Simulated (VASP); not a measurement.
Here is a VASP 6.6.1 calculation.

File INCAR:

```
ALGO = Normal ; EDIFF = 1E-6
ENCUT = 520 ; GGA = PE
ISIF = 2 ; ISMEAR = 0
LASPH = T ; LCHARG = T
LELF = T ; LREAL = Auto
LVHAR = T ; LWAVE = F
NBANDS = 186 ; NELM = 80
PREC = Accurate ; SIGMA = 0.02
```

Contents of KPOINTS:

```
Automatic mesh
0
Gamma
  2 2 2
  0.5 0.5 0.5
```

POSCAR

```
ZnO
1.0
   -0.0000000001     -5.6800656690     -5.2931776513
   -4.9190811645      2.8400328345     -5.2931776513
    4.9190811645      2.8400328344     -5.2931776513
Zn O
18 18
Direct
    0.3887772354      0.0564986459      0.0544686111
    0.0557754354      0.3899567402      0.0543531256
    0.3890410198      0.7231638978      0.3876946725
    0.3890358079      0.3900091655      0.7208656748
    0.0553856860      0.0566412294      0.3878304060
    0.7224314735      0.7232569553      0.0544198214
    0.7222638899      0.3898068674      0.3875223416
    0.0557973069      0.7234938483      0.7210927667
    0.7221660712      0.0566374426      0.7209899824
    0.4446090673      0.4451565190      0.1100145370
    0.1113006918      0.7786610618      0.1100430992
    0.4444257577      0.1118415497      0.4433704217
    0.4449176789      0.7783482476      0.7770237057
    0.1111060131      0.4455103346      0.4433379744
    0.7778913594      0.1120202553      0.1097496601
    0.7778422011      0.7787552812      0.4432621183
    0.1113589157      0.1121948228      0.7766119606
    0.7780895716      0.4454351257      0.7765453039
    0.2626229785      0.9300454488      0.9279402458
    0.9293817350      0.2635606108      0.9280420556
    0.2626928252      0.5966317957      0.2612725434
    0.2626959527      0.2635881047      0.5945486034
    0.9292758591      0.9301323217      0.2612346041
    0.5960076562      0.5967150617      0.9280565773
    0.5959672371      0.2632639388      0.2613506544
    0.9293721344      0.5970322631      0.5947147103
    0.5958692441      0.9301149333      0.5947244900
    0.3182292774      0.3190326017      0.9833912268
    0.9848154682      0.6524019916      0.9835279315
    0.3179058586      0.9856738910      0.3169214162
    0.3182043088      0.6525258807      0.6501223177
    0.9847920599      0.3191755785      0.3168090601
    0.6512807352      0.9857057505      0.9834878553
    0.6515287983      0.6523867513      0.3167928556
    0.9847286880      0.9859981250      0.6503539651
    0.6515932410      0.3192245649      0.6501372934
```

Potentials or basis: VASP PAW PBE potentials, release 64 (Zn, O).

Launch:

```bash
$ cat potpaw_PBE.64/Zn/POTCAR potpaw_PBE.64/O/POTCAR > POTCAR
$ mpirun -np 1 vasp_std > vasp.out
```

(1) Estimate the largest force.

(2) What does it give for the band gap on the k mesh?

(3) What does it give for the pressure?

## Answers

(1) 0.035 eV/Å.

(2) 1.97 eV.

(3) 0.9 GPa.

Caveat: a shifted mesh leaves out Γ, where band edges can lie.

Cost: the PBE single point behind this (36 atoms in its input) took 12 min on one MPI rank of Intel Xeon Platinum 8259CL (Skylake/Cascade Lake). The host was shared, so the time is rough.
